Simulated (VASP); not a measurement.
# Pb (Pm-3m) in VASP: notebook, part 2 of 2

VASP 6.6.1. Earlier steps stand in the parts before.

## 4. Electric field gradients, PBE (volume scaled by 1.025)

INCAR reads:

```
PREC = Accurate
ENCUT = 520
EDIFF = 1E-8
ISMEAR = -1
SIGMA = 0.08
LREAL = False
LASPH = True
NELM = 80
ALGO = Normal
ISIF = 2
LWAVE = False
LCHARG = False
GGA = PE
LEFG = True
NBANDS = 13
```

KPOINTS reads:

```
regular mesh
0
Gamma
  11 11 11
```

POSCAR reads:

```
Pb
1.0
    3.2828537416      0.0000000000      0.0000000000
    0.0000000000      3.2828537416      0.0000000000
    0.0000000000      0.0000000000      3.2828537416
Pb
1
Direct
    0.0000000000      0.0000000000      0.0000000000
```

Potentials or basis: VASP PAW PBE potentials, release 64 (Pb_d).

Started as:

```sh
cat potpaw_PBE.64/Pb_d/POTCAR > POTCAR
mpirun -np 1 vasp_std > vasp.out
```

OUTCAR:

```text
PREC = Accurate
   ENCUT = 520
   EDIFF = 1E-8
   ISMEAR = -1
   LREAL = False
   LASPH = True
   NELM = 80
   ISIF = 2
   GGA = PE

 ion  position               nearest neighbor table
   1  0.000  0.000  0.000-

  LATTYP: Found a simple cubic cell.
 ALAT       =     3.2828537416

  Lattice vectors:

 A1 = (   3.2828537416,   0.0000000000,   0.0000000000)
 A2 = (   0.0000000000,   3.2828537416,   0.0000000000)
 A3 = (   0.0000000000,   0.0000000000,   3.2828537416)

Analysis of symmetry for initial positions (statically):
=====================================================================
 Subroutine PRICEL returns:
 Original cell was already a primitive cell.

 Routine SETGRP: Setting up the symmetry group for a
 simple cubic supercell.

 Subroutine GETGRP returns: Found 48 space group operations
 (whereof 48 operations were pure point group operations)
 out of a pool of 48 trial point group operations.

The static configuration has the point symmetry O_h .

Analysis of symmetry for dynamics (positions and initial velocities):
=====================================================================
 Subroutine PRICEL returns:
 Original cell was already a primitive cell.

 Routine SETGRP: Setting up the symmetry group for a
 simple cubic supercell.

 Subroutine GETGRP returns: Found 48 space group operations
 (whereof 48 operations were pure point group operations)
 out of a pool of 48 trial point group operations.

The dynamic configuration has the point symmetry O_h .

 Subroutine INISYM returns: Found 48 space group operations
[... 151 lines left out ...]
      1     -11.7025      2.00000
      2     -11.7025      2.00000
      3     -11.2007      2.00000
      4     -11.2007      2.00000
      5     -11.2007      2.00000
      6      -5.4904      2.00000
      7      10.1887      0.00000
      8      10.1887      0.00000
      9      10.1887      0.00000
     10      12.9275      0.00000
     11      14.4894      0.00000
     12      14.4894      0.00000
     13      23.1551      0.00000
[... 354 lines left out ...]
  band No.  band energies     occupation
      1     -11.6409      2.00000
      2     -11.4623      2.00000
      3     -11.2906      2.00000
      4     -11.2886      2.00000
      5     -11.2157      2.00000
      6      -4.3212      2.00000
      7       4.8743      1.99693
      8       9.8582      0.00000
      9      10.0740      0.00000
     10      15.7693      0.00000
     11      16.2680      0.00000
     12      18.2609      0.00000
     13      18.4151      0.00000

 [... further k-points ...]
[... 5 lines left out ...]
  --------------------------------------------------------------------------------------
  -------------------------------------------------------------------------------------
  Total       -0.1984781     -0.1984781     -0.1984781      0.0000000      0.0000000      0.0000000
  in kB       -8.9881120     -8.9881120     -8.9881120      0.0000000      0.0000000      0.0000000
  external PRESSURE =      -8.9881120 kB  Pullay stress =       0.0000000 kB

 VOLUME and BASIS-vectors are now :
 -----------------------------------------------------------------------------
  energy-cutoff  :      520.00
  volume of cell :       35.38
      direct lattice vectors                 reciprocal lattice vectors
     3.282853742  0.000000000  0.000000000     0.304613022  0.000000000  0.000000000
     0.000000000  3.282853742  0.000000000     0.000000000  0.304613022  0.000000000
     0.000000000  0.000000000  3.282853742     0.000000000  0.000000000  0.304613022

 POSITION                                       TOTAL-FORCE (eV/Angst)
 -----------------------------------------------------------------------------------
      0.00000      0.00000      0.00000         0.000000      0.000000      0.000000
 -----------------------------------------------------------------------------------
    total drift:                                0.000000      0.000000     -0.000000

  FREE ENERGIE OF THE ION-ELECTRON SYSTEM (eV)
  ---------------------------------------------------
  free  energy   TOTEN  =        -3.3743607973 eV

  energy  without entropy=       -3.3577856961  energy(sigma->0) =       -3.36607325

 Electric field gradients (V/A^2)
---------------------------------------------------------------------
 ion       V_xx      V_yy      V_zz      V_xy      V_xz      V_yz
---------------------------------------------------------------------
   1      -0.000    -0.000     0.000     0.000     0.000    -0.000
---------------------------------------------------------------------

 Electric field gradients after diagonalization (V/A^2)
 (convention: |V_zz| > |V_xx| > |V_yy|)
----------------------------------------------------------------------
 ion       V_xx      V_yy      V_zz     asymmetry (V_yy - V_xx)/ V_zz
----------------------------------------------------------------------
   1      -0.000    -0.000     0.000       0.145
----------------------------------------------------------------------

           NMR quadrupolar parameters

 Cq : quadrupolar parameter    Cq=e*Q*V_zz/h
 eta: asymmetry parameters     (V_yy - V_xx)/ V_zz
 Q  : nuclear electric quadrupole moment in mb (millibarn)
----------------------------------------------------------------------
 ion       Cq(MHz)       eta       Q (mb)
----------------------------------------------------------------------
   1       0.000       0.145       1.000
----------------------------------------------------------------------
```

OSZICAR:

```text
N       E                     dE             d eps       ncg     rms          rms(c)
DAV:   1     0.107384553611E+03    0.10738E+03   -0.69872E+03  1471   0.118E+03
DAV:   2     0.207710507217E+01   -0.10531E+03   -0.10223E+03  1531   0.308E+02
DAV:   3    -0.323864499806E+01   -0.53158E+01   -0.52982E+01  1819   0.747E+01
DAV:   4    -0.337412899108E+01   -0.13548E+00   -0.13545E+00  1734   0.131E+01
DAV:   5    -0.338066859084E+01   -0.65396E-02   -0.65394E-02  2021   0.261E+00    0.600E-01
DAV:   6    -0.337463344063E+01    0.60352E-02   -0.13533E-02  1876   0.196E+00    0.322E-01
DAV:   7    -0.337417206324E+01    0.46138E-03   -0.61059E-03  1876   0.128E+00    0.106E-01
DAV:   8    -0.337436649251E+01   -0.19443E-03   -0.57998E-04  1716   0.346E-01    0.125E-02
DAV:   9    -0.337436187959E+01    0.46129E-05   -0.19939E-05  1926   0.705E-02    0.605E-03
DAV:  10    -0.337436046825E+01    0.14113E-05   -0.26364E-06  1596   0.128E-02    0.845E-04
DAV:  11    -0.337436075986E+01   -0.29161E-06   -0.10281E-07  1854   0.312E-03    0.263E-04
DAV:  12    -0.337436080687E+01   -0.47013E-07   -0.13213E-08  1538   0.869E-04    0.745E-05
DAV:  13    -0.337436079283E+01    0.14042E-07   -0.77857E-10  1003   0.436E-04    0.165E-05
DAV:  14    -0.337436079729E+01   -0.44574E-08   -0.13460E-10   873   0.163E-04
   1 F= -.33743608E+01 E0= -.33660732E+01  d E =-.165751E-01
```

stdout:

```text
POSCAR found type information on POSCAR Pb
 POSCAR found :  1 types and       1 ions
 scaLAPACK will be used
 LDA part: xc-table for (Slater+PW92), standard interpolation
 POSCAR, INCAR and KPOINTS ok, starting setup
 FFT: planning ... GRIDC
 FFT: planning ... GRID_SOFT
 FFT: planning ... GRID
 WAVECAR not read
 entering main loop
ion   1
```

It took 17 s on 1 thread of AMD EPYC 7R43 (Zen 3), shared host; peak memory 0.12 GiB.

Results:

```
Free energy            : -3.3744 eV
Pressure               : -0.9 GPa
Band gap on the k mesh : zero (band 7 reaches 10.19 eV, above the bottom of band 8 at 3.87 eV)
```

Caveat: without QUAD_EFG the Cq values of the log hold for a quadrupole moment of 1 mb, not for the nuclei; spin-orbit coupling is left out, which moves the levels of the heavy elements.

## 5. Electric field gradients, PBE (volume scaled by 1.05)

INCAR reads:

```
SYSTEM = Pb
PREC = Accurate
ENCUT = 520
EDIFF = 1E-8
ISMEAR = -1
SIGMA = 0.08
LREAL = .FALSE.
LASPH = .TRUE.
NELM = 80
ALGO = Normal
ISIF = 2
LWAVE = .FALSE.
LCHARG = .FALSE.
GGA = PE
LEFG = .TRUE.
NBANDS = 13
```

KPOINTS reads:

```
Automatic mesh
0
G
  11 11 11
  0 0 0
```

POSCAR reads:

```
Pb
1.0
    3.3093295119      0.0000000000      0.0000000000
    0.0000000000      3.3093295119      0.0000000000
    0.0000000000      0.0000000000      3.3093295119
Pb
1
Direct
    0.0000000000      0.0000000000      0.0000000000
```

Potentials or basis: VASP PAW PBE potentials, release 64 (Pb_d).

Started as:

```sh
cat potpaw_PBE.64/Pb_d/POTCAR > POTCAR
mpirun -np 1 vasp_std > vasp.out
```

OUTCAR:

```text
SYSTEM = Pb
   PREC = Accurate
   ENCUT = 520
   EDIFF = 1E-8
   ISMEAR = -1
   LREAL = .FALSE.
   LASPH = .TRUE.
   NELM = 80
   ISIF = 2
   GGA = PE

 ion  position               nearest neighbor table
   1  0.000  0.000  0.000-

  LATTYP: Found a simple cubic cell.
 ALAT       =     3.3093295119

  Lattice vectors:

 A1 = (   3.3093295119,   0.0000000000,   0.0000000000)
 A2 = (   0.0000000000,   3.3093295119,   0.0000000000)
 A3 = (   0.0000000000,   0.0000000000,   3.3093295119)

[... 588 lines left out ...]
    total drift:                               -0.000000      0.000000     -0.000000

  FREE ENERGIE OF THE ION-ELECTRON SYSTEM (eV)
  ---------------------------------------------------
  free  energy   TOTEN  =        -3.3679739228 eV

  energy  without entropy=       -3.3508866071  energy(sigma->0) =       -3.35943026

 Electric field gradients (V/A^2)
---------------------------------------------------------------------
 ion       V_xx      V_yy      V_zz      V_xy      V_xz      V_yz
---------------------------------------------------------------------
   1      -0.000    -0.000    -0.000     0.000     0.000     0.000
---------------------------------------------------------------------

 Electric field gradients after diagonalization (V/A^2)
 (convention: |V_zz| > |V_xx| > |V_yy|)
----------------------------------------------------------------------
 ion       V_xx      V_yy      V_zz     asymmetry (V_yy - V_xx)/ V_zz
----------------------------------------------------------------------
   1      -0.000    -0.000    -0.000      -0.295
----------------------------------------------------------------------

           NMR quadrupolar parameters

 Cq : quadrupolar parameter    Cq=e*Q*V_zz/h
 eta: asymmetry parameters     (V_yy - V_xx)/ V_zz
 Q  : nuclear electric quadrupole moment in mb (millibarn)
----------------------------------------------------------------------
 ion       Cq(MHz)       eta       Q (mb)
----------------------------------------------------------------------
   1      -0.000      -0.295       1.000
----------------------------------------------------------------------
```

OSZICAR:

```text
N       E                     dE             d eps       ncg     rms          rms(c)
DAV:   1     0.106761996397E+03    0.10676E+03   -0.69856E+03  1461   0.118E+03
DAV:   2     0.219613431551E+01   -0.10457E+03   -0.10156E+03  1531   0.303E+02
DAV:   3    -0.323035678142E+01   -0.54265E+01   -0.54079E+01  1781   0.754E+01
DAV:   4    -0.336747760885E+01   -0.13712E+00   -0.13708E+00  1823   0.130E+01
DAV:   5    -0.337375631738E+01   -0.62787E-02   -0.62782E-02  2000   0.255E+00    0.574E-01
DAV:   6    -0.336809714809E+01    0.56592E-02   -0.13320E-02  1904   0.191E+00    0.310E-01
DAV:   7    -0.336777291810E+01    0.32423E-03   -0.59248E-03  1841   0.124E+00    0.105E-01
DAV:   8    -0.336797773761E+01   -0.20482E-03   -0.55327E-04  1731   0.336E-01    0.120E-02
DAV:   9    -0.336797468539E+01    0.30522E-05   -0.19333E-05  1844   0.683E-02    0.563E-03
DAV:  10    -0.336797361944E+01    0.10660E-05   -0.26154E-06  1671   0.130E-02    0.829E-04
DAV:  11    -0.336797393338E+01   -0.31395E-06   -0.12719E-07  1801   0.435E-03    0.362E-04
DAV:  12    -0.336797391647E+01    0.16918E-07   -0.22400E-08  1635   0.217E-03    0.251E-05
DAV:  13    -0.336797392277E+01   -0.63051E-08   -0.52898E-10  1018   0.337E-04
   1 F= -.33679739E+01 E0= -.33594303E+01  d E =-.170873E-01
```

stdout:

```text
POSCAR found type information on POSCAR Pb
 POSCAR found :  1 types and       1 ions
 scaLAPACK will be used
 LDA part: xc-table for (Slater+PW92), standard interpolation
 POSCAR, INCAR and KPOINTS ok, starting setup
 FFT: planning ... GRIDC
 FFT: planning ... GRID_SOFT
 FFT: planning ... GRID
 WAVECAR not read
 entering main loop
ion   1
```

Run time: 24 s. Hardware: 1 thread of AMD EPYC 7R43 (Zen 3), shared host; peak memory 0.13 GiB.

Results:

```yaml
Free_energy: -3.3680 eV
Pressure: -1.6 GPa
Band_gap_on_the_k_mesh: zero (band 7 reaches 9.87 eV, above the bottom of band 8 at 3.69 eV)
```

Caveat: without QUAD_EFG the Cq values of the log hold for a quadrupole moment of 1 mb, not for the nuclei; spin-orbit coupling is left out, which moves the levels of the heavy elements.

## 6. Electric field gradients, PBE (volume scaled by 0.95)

INCAR reads:

```
ALGO     = Normal         # electronic algorithm
EDIFF    = 1E-8           # SCF threshold, eV
ENCUT    = 400            # plane-wave cutoff, eV
GGA      = PE             # functional
GGA_COMPAT= F            
ISIF     = 2              # what is computed and relaxed
ISMEAR   = -1             # smearing method
LASPH    = T              # aspherical terms in the spheres
LCHARG   = F              # write CHGCAR
LEFG     = T            
LREAL    = F              # projectors in reciprocal space
LWAVE    = F              # write WAVECAR
NBANDS   = 13             # bands
NELM     = 120            # most SCF steps
PREC     = Accurate       # precision mode
SIGMA    = 0.08           # smearing width, eV
```

KPOINTS reads:

```
k-points
0
Gamma
  11 11 11
```

POSCAR reads:

```
Pb
1.0
    3.2007477412      0.0000000000      0.0000000000
    0.0000000000      3.2007477412      0.0000000000
    0.0000000000      0.0000000000      3.2007477412
Pb
1
Direct
    0.0000000000      0.0000000000      0.0000000000
```

Potentials or basis: VASP PAW PBE potentials, release 64 (Pb_d).

Started as:

```sh
cat potpaw_PBE.64/Pb_d/POTCAR > POTCAR
mpirun -np 1 vasp_std > vasp.out
```

OUTCAR:

```text
EDIFF = 1E-8
   ENCUT = 400
   GGA = PE
   ISIF = 2
   ISMEAR = -1
   LASPH = T
   LREAL = F
   NELM = 120
   PREC = Accurate

 ion  position               nearest neighbor table
   1  0.000  0.000  0.000-

  LATTYP: Found a simple cubic cell.
 ALAT       =     3.2007477412

  Lattice vectors:

 A1 = (   3.2007477412,   0.0000000000,   0.0000000000)
 A2 = (   0.0000000000,   3.2007477412,   0.0000000000)
 A3 = (   0.0000000000,   0.0000000000,   3.2007477412)

Analysis of symmetry for initial positions (statically):
=====================================================================
 Subroutine PRICEL returns:
 Original cell was already a primitive cell.

 Routine SETGRP: Setting up the symmetry group for a
 simple cubic supercell.

 Subroutine GETGRP returns: Found 48 space group operations
 (whereof 48 operations were pure point group operations)
 out of a pool of 48 trial point group operations.

The static configuration has the point symmetry O_h .

Analysis of symmetry for dynamics (positions and initial velocities):
=====================================================================
 Subroutine PRICEL returns:
 Original cell was already a primitive cell.

 Routine SETGRP: Setting up the symmetry group for a
 simple cubic supercell.

 Subroutine GETGRP returns: Found 48 space group operations
 (whereof 48 operations were pure point group operations)
 out of a pool of 48 trial point group operations.

The dynamic configuration has the point symmetry O_h .

 Subroutine INISYM returns: Found 48 space group operations
 (whereof 48 operations are pure point group operations),
 and found     1 'primitive' translations

[... 152 lines left out ...]
      4     -10.4317      2.00000
      5     -10.4317      2.00000
      6      -5.1799      2.00000
      7      11.2313      0.00000
      8      11.2313      0.00000
      9      11.2313      0.00000
     10      14.2191      0.00000
     11      15.6458      0.00000
     12      15.6458      0.00000
     13      24.3385      0.00000
[... 354 lines left out ...]
  band No.  band energies     occupation
      1     -10.9784      2.00000
      2     -10.7635      2.00000
      3     -10.5452      2.00000
      4     -10.5424      2.00000
      5     -10.4505      2.00000
      6      -3.8920      2.00000
      7       5.5911      1.99819
      8      10.9315      0.00000
      9      11.1411      0.00000
     10      17.0757      0.00000
     11      17.3956      0.00000
     12      19.6285      0.00000
     13      19.6973      0.00000

 [... further k-points ...]
[... 5 lines left out ...]
  --------------------------------------------------------------------------------------
  -------------------------------------------------------------------------------------
  Total        0.3982638      0.3982638      0.3982638      0.0000000      0.0000000     -0.0000000
  in kB       19.4592928     19.4592928     19.4592928      0.0000000      0.0000000     -0.0000000
  external PRESSURE =      19.4592928 kB  Pullay stress =       0.0000000 kB

 VOLUME and BASIS-vectors are now :
 -----------------------------------------------------------------------------
  energy-cutoff  :      400.00
  volume of cell :       32.79
      direct lattice vectors                 reciprocal lattice vectors
     3.200747741  0.000000000  0.000000000     0.312426995  0.000000000  0.000000000
     0.000000000  3.200747741  0.000000000     0.000000000  0.312426995  0.000000000
     0.000000000  0.000000000  3.200747741     0.000000000  0.000000000  0.312426995

 POSITION                                       TOTAL-FORCE (eV/Angst)
 -----------------------------------------------------------------------------------
      0.00000      0.00000      0.00000         0.000000      0.000000      0.000000
 -----------------------------------------------------------------------------------
    total drift:                                0.000000     -0.000000     -0.000000

  FREE ENERGIE OF THE ION-ELECTRON SYSTEM (eV)
  ---------------------------------------------------
  free  energy   TOTEN  =        -3.3664627163 eV

  energy  without entropy=       -3.3515319950  energy(sigma->0) =       -3.35899736

 Electric field gradients (V/A^2)
---------------------------------------------------------------------
 ion       V_xx      V_yy      V_zz      V_xy      V_xz      V_yz
---------------------------------------------------------------------
   1      -0.000    -0.000    -0.000     0.000    -0.000    -0.000
---------------------------------------------------------------------

 Electric field gradients after diagonalization (V/A^2)
 (convention: |V_zz| > |V_xx| > |V_yy|)
----------------------------------------------------------------------
 ion       V_xx      V_yy      V_zz     asymmetry (V_yy - V_xx)/ V_zz
----------------------------------------------------------------------
   1      -0.000    -0.000    -0.000      -0.644
----------------------------------------------------------------------

           NMR quadrupolar parameters

 Cq : quadrupolar parameter    Cq=e*Q*V_zz/h
 eta: asymmetry parameters     (V_yy - V_xx)/ V_zz
 Q  : nuclear electric quadrupole moment in mb (millibarn)
----------------------------------------------------------------------
 ion       Cq(MHz)       eta       Q (mb)
----------------------------------------------------------------------
   1      -0.000      -0.644       1.000
----------------------------------------------------------------------
```

stdout:

```text
POSCAR found type information on POSCAR Pb
 POSCAR found :  1 types and       1 ions
 scaLAPACK will be used
 LDA part: xc-table for (Slater+PW92), standard interpolation
 POSCAR, INCAR and KPOINTS ok, starting setup
 FFT: planning ... GRIDC
 FFT: planning ... GRID_SOFT
 FFT: planning ... GRID
 WAVECAR not read
 entering main loop
ion   1
```

It took 18 s on 1 thread of AMD EPYC 7R43 (Zen 3), shared host; peak memory 0.11 GiB.

Results:

```yaml
Free_energy: -3.3665 eV
Pressure: 1.9 GPa
Band_gap_on_the_k_mesh: zero (band 7 reaches 11.23 eV, above the bottom of band 8 at 4.48 eV)
```

Caveat: without QUAD_EFG the Cq values of the log hold for a quadrupole moment of 1 mb, not for the nuclei; spin-orbit coupling is left out, which moves the levels of the heavy elements.

## 7. The runs side by side

```tsv
cell	cutoff (eV)	gap on the mesh (eV)	pressure (GPa)
a = 3.201 Å, 1 atom	520	none	2.0
a = 3.229 Å, 1 atom	520	none	0.9
a = 3.283 Å, 1 atom	520	none	-0.9
a = 3.309 Å, 1 atom	520	none	-1.6
a = 3.201 Å, 1 atom	400	none	1.9
```

Alike in all rows: task electric field gradients; level PBE; potentials or basis VASP PAW PBE potentials, release 64 (Pb_d); no spin polarisation; k mesh 11 × 11 × 11; smearing fermi-dirac 0.08 eV.

Caveats: spin-orbit coupling is left out, which moves the levels of the heavy elements.

Total energies depend on the potentials used, so only differences within one code and one set of settings carry meaning.
